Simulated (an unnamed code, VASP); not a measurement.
# One calculation of Ta, two programs

```
Ta
1.0
    -1.65939    1.65939   -1.65939
    -1.65939   -1.65939    1.65939
    -0.33188    6.63758    6.63758
Ta
4
Direct
  0.91250 0.91250 0.87500
  0.48750 0.48750 0.12500
  0.96250 0.96250 0.37500
  0.43750 0.43750 0.62500
```

Alike in both runs: task single point; functional PBE; k mesh 22 × 22 × 7; occupations gaussian, width 0.15 eV; no spin polarisation.

|  | VASP | unnamed code |
| --- | --- | --- |
| version | VASP 6.6.1 | unnamed code |
| potentials or method | VASP PAW PBE potentials, release 64 (Ta_pv) | scalar-relativistic, plane waves, PAW |
| plane-wave cutoff (eV) | 500 | 420 |
| valence electrons in the cell | 44 | 52 |

|  | VASP | unnamed code | unnamed code less VASP |
| --- | --- | --- | --- |
| gap on the k mesh at the Fermi level (eV) | none | none | - |
| pressure (GPa) | 0.6 | 0.5 | -0.09 |
| traceless stress, the component that is largest in VASP (GPa) | 1.53 | 1.52 | -0.008 |
| rms of the force components (eV/Å) | 0.367 | 0.366 | -0.0008 |

Atom by atom the forces differ by 0.002 eV/Å (rms over components). A gap of «none» marks a metal or a gap that the smearing closes. With one functional, cell and mesh, what is left measures potentials, basis and numerics. VASP's potentials hold 44 valence electrons a cell and the unnamed code's 52, so a difference there can come from the potentials and not from the codes.

Neither program's run includes spin-orbit coupling.

Time and hardware:

|  | VASP | unnamed code |
| --- | --- | --- |
| wall time | not given | 74 s |
| run on | 1 core | 2 threads |
| processor | Intel Xeon 6975P-C (Granite Rapids) | Intel Xeon at 2.5 GHz (Skylake/Cascade Lake) |
| launch command | `mpirun -np 1 vasp_std > vasp.out` | `dft run input.yaml --threads 2 --pin off --max-ram 5120MiB --backend cpu --events-out ev --progress --plain --runs-dir out` |

Each run was timed once on a host shared with other jobs, which can slow it. A time includes anything else that the run computed. The unnamed code was a development build. These times show the scale of the cost.
